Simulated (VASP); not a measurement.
Input of a VASP 6.6.1 run:

The input INCAR:

```
SYSTEM = SnO
  PREC = Accurate
  ENCUT = 600
  EDIFF = 1E-6
  ISMEAR = -1
  SIGMA = 0.02
  LREAL = .FALSE.
  LASPH = .TRUE.
  NELM = 120
  ALGO = Normal
  ISIF = 2
  LWAVE = .FALSE.
  LCHARG = .TRUE.
  GGA = PE
  LELF = .TRUE.
  LVHAR = .TRUE.
  NBANDS = 17
  GGA_COMPAT = .FALSE.
```

The input KPOINTS:

```
Automatic mesh
0
G
  8 8 8
  0 0 0
```

Contents of POSCAR:

```
SnO
1.0
    0.0000000000      2.7082147278      2.6987359763
    2.7082147278      0.0000000000      2.6987359763
    2.7082147278      2.7082147278      0.0000000000
Sn O
1 1
Direct
    0.0000000000      0.0000000000      0.0000000000
    0.2500000000      0.2500000000      0.2500000000
```

Potentials or basis: VASP PAW PBE potentials, release 64 (Sn_d, O).

Command:

```console
$ cat potpaw_PBE.64/Sn_d/POTCAR potpaw_PBE.64/O/POTCAR > POTCAR
$ mpirun -np 1 vasp_std > vasp.out
```

Question: Predict the pressure.

Answer: 2.6 GPa.

Question: Estimate the band gap on the k mesh.

Answer: Zero (bands 10 and 11 overlap by 0.20 eV).

Caveat: the cell differs from its parent crystal (uniaxial z strain -0.3%); the structure was generated, so it needn't be the stable form of SnO; semilocal functionals underestimate gaps, and a narrow one can read as zero; spin-orbit coupling is left out, which moves the levels of the heavy elements.

Time and hardware: the PBE single point behind this (2 atoms in its input) needed 24 s on one MPI rank of Intel Xeon (Emerald Rapids). The host was shared with other jobs.
